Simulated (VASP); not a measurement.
Crystal: MgAuI3.

```xyz
5
Lattice="5.3037 0.0000 0.0000 0.0000 5.3037 0.0000 0.0000 0.0000 5.3037" Properties=species:S:1:pos:R:3 pbc="T T T"
Mg    2.6519    2.6519    2.6519
Au    0.0000    0.0000    0.0000
I     2.6519    0.0000    0.0000
I     0.0000    2.6519    0.0000
I     0.0000    0.0000    2.6519
```

| Quantity | Value |
| --- | --- |
| Program | VASP 6.6.1 |
| Task | relaxation of cell and atoms |
| Functional | PBE |
| Potentials or basis | VASP PAW PBE potentials, release 64 (Mg, Au, I) |
| Cutoff | 600 eV |
| k mesh | 4 × 4 × 4 |
| Occupations | gaussian, width 0.1 eV |
| Spin | no spin polarisation |

At the start: pressure 10.5 GPa; volume 29.84 Å³/atom.

Task: How do energy, volume and symmetry change on relaxing?

Result: Over 3 steps the energy falls by 186.1 meV/atom and the volume is 36.70 Å³/atom (+23.0 %); space group Pm-3m (No. 221, to 0.1 Å) before and after.

Step by step:
```csv
step,energy change (eV),largest force (eV/Å),pressure (GPa),volume (Å³)
1,0.0000,0.0000,10.53,149.19
2,-0.8722,0.0000,-1.52,195.68
3,-0.9304,0.0000,0.10,183.50
```

Final structure:
```cif
data_structure
_symmetry_space_group_name_H-M 'P 1'
_symmetry_Int_Tables_number 1
_cell_length_a 5.6826
_cell_length_b 5.6826
_cell_length_c 5.6826
_cell_angle_alpha 90.000
_cell_angle_beta 90.000
_cell_angle_gamma 90.000
_cell_volume 183.50
loop_
_atom_site_label
_atom_site_type_symbol
_atom_site_fract_x
_atom_site_fract_y
_atom_site_fract_z
_atom_site_occupancy
Mg1 Mg 0.50000 0.50000 0.50000 1
Au1 Au 0.00000 0.00000 0.00000 1
I1 I 0.50000 0.00000 0.00000 1
I2 I 0.00000 0.50000 0.00000 1
I3 I 0.00000 0.00000 0.50000 1
```

Caveat: the volume moved by over 15 % at a fixed basis, so the end points are rough.

Cost: the PBE cell relaxation behind this (5 atoms in its input) took 55 s (wall time) on one MPI rank of Intel Xeon 6975P-C (Granite Rapids). Command: `mpirun -np 1 vasp_std > vasp.out`. The host was shared with other jobs.
